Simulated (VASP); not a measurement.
Here is a VASP 6.6.1 calculation.

INCAR

```
SYSTEM = NbAs
PREC     = Accurate       ! precision mode
ENCUT    = 500            ! plane-wave cutoff, eV
EDIFF    = 1E-6           ! SCF threshold, eV
ISMEAR   = 0              ! smearing method
SIGMA    = 0.1            ! smearing width, eV
LREAL    = .False.        ! projectors in reciprocal space
LASPH    = .True.         ! aspherical terms in the spheres
NELM     = 200            ! most SCF steps
ALGO     = Normal         ! electronic algorithm
ISIF     = 2              ! what is computed and relaxed
LWAVE    = .False.        ! write WAVECAR
LCHARG   = .True.         ! write CHGCAR
ISPIN    = 2              ! spin polarisation
MAGMOM   = 1 1 0 0        ! initial moments
LORBIT   = 11             ! projections on sites
LMAXMIX  = 4              ! l up to which the mixer works
GGA      = PE             ! functional
LELF     = .True.         ! ELF
LVHAR    = .True.       
NBANDS   = 30             ! bands
GGA_COMPAT= .False.
```

The input KPOINTS:

```
regular mesh
0
Gamma
  6 6 2
  0 0 0
```

The input POSCAR:

```
NbAs
1.0
    3.3113732122      0.0000000000      0.0000000000
   -1.6556866061      2.8677333232      0.0000000000
    0.0000000000      0.0000000000      8.4291566408
Nb As
2 2
Direct
    0.0000000000      0.0000000000      0.6510321825
    0.0000000000      0.0000000000      0.3489678175
    0.3333333333      0.6666666667      0.8531664084
    0.6666666667      0.3333333333      0.1468335916
```

Potentials or basis: VASP PAW PBE potentials, release 64 (Nb_sv, As).

The run is started by

```sh
$ cat potpaw_PBE.64/Nb_sv/POTCAR potpaw_PBE.64/As/POTCAR > POTCAR
$ mpirun -np 1 vasp_std > vasp.out
```

Problem. Estimate the largest force.

Solution. 0.031 eV/Å.

Problem. Estimate the band gap on the k mesh.

Solution. Zero (filled and empty bands overlap).

Problem. Estimate the net moment.

Solution. 0.00 μB per cell.

Problem. Predict the pressure.

Solution. -0.1 GPa.

Forces in eV/Å, atoms in the order of the input:
```
Nb   0.000  0.000  0.031
Nb   0.000  0.000 -0.031
As   0.000  0.000 -0.017
As   0.000  0.000  0.017
```

Caveat: the k points lie up to 0.37 Å⁻¹ apart, too coarse for converged energies and pressures of a metal; the cell differs from its parent crystal (atoms taken out).

Cost: the PBE single point behind this (4 atoms in its input) took 2.4 min on one MPI rank of Intel Xeon 8481C. The host was shared with other jobs, which can slow a run.
